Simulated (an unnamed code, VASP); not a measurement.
Two plane-wave programs on TaO

```
Ta O
1.0
     2.20953   -2.39262    0.00000
     2.20953    2.39262    0.00000
     0.00000    0.00000    3.24932
Ta O
1 1
Direct
  0.50000 0.50000 0.13593
  0.00000 0.00000 0.36407
```

Alike in both runs: task relaxation of cell and atoms; functional PBE; k mesh 6 × 6 × 6; occupations gaussian, width 0.1 eV; no spin polarisation.

|  | VASP | unnamed code |
| --- | --- | --- |
| version | VASP 6.6.1 | unnamed code |
| potentials or method | VASP PAW PBE potentials, release 64 (Ta_pv, O), cutoff 600 eV | scalar-relativistic, plane waves, PAW |
| valence electrons in the cell | 17 | 19 |

VASP gave:

| Quantity | Value |
| --- | --- |
| gap on the k mesh at the Fermi level, each at its own relaxed structure (eV) | none |
| relaxed volume (Å³/atom) | 12.84 |
| relaxed cell length with the largest relative difference (Å) | 2.880 |

Task: Estimate the unnamed code's values.

Result: gap on the k mesh at the Fermi level, each at its own relaxed structure (eV): none; relaxed volume (Å³/atom): 12.86; relaxed cell length with the largest relative difference (Å): 2.888.

A gap of «none» marks a metal or a gap that the smearing closes. VASP's potentials hold 17 valence electrons a cell and the unnamed code's 19, so a difference there can come from the potentials and not from the codes.

Spin-orbit coupling is off throughout. Noted on VASP's run: the volume moved by over 15 %.

Run times:

|  | VASP | unnamed code |
| --- | --- | --- |
| wall time | not given | 48 s |
| run on | 1 core | 1 thread |
| processor | AMD EPYC 9R45 (Zen 5) | Intel Xeon at 2.5 GHz (Skylake/Cascade Lake) |
| launch command | `mpirun -np 1 vasp_std > vasp.out` | `dft run input.yaml --threads 1 --pin off --max-ram 2560MiB --backend cpu --events-out ev --progress --plain --runs-dir out` |

Each run was timed once on a shared host, so it is rough. The unnamed code's time covers its whole relaxation, of 10 steps. The unnamed code was a development build.
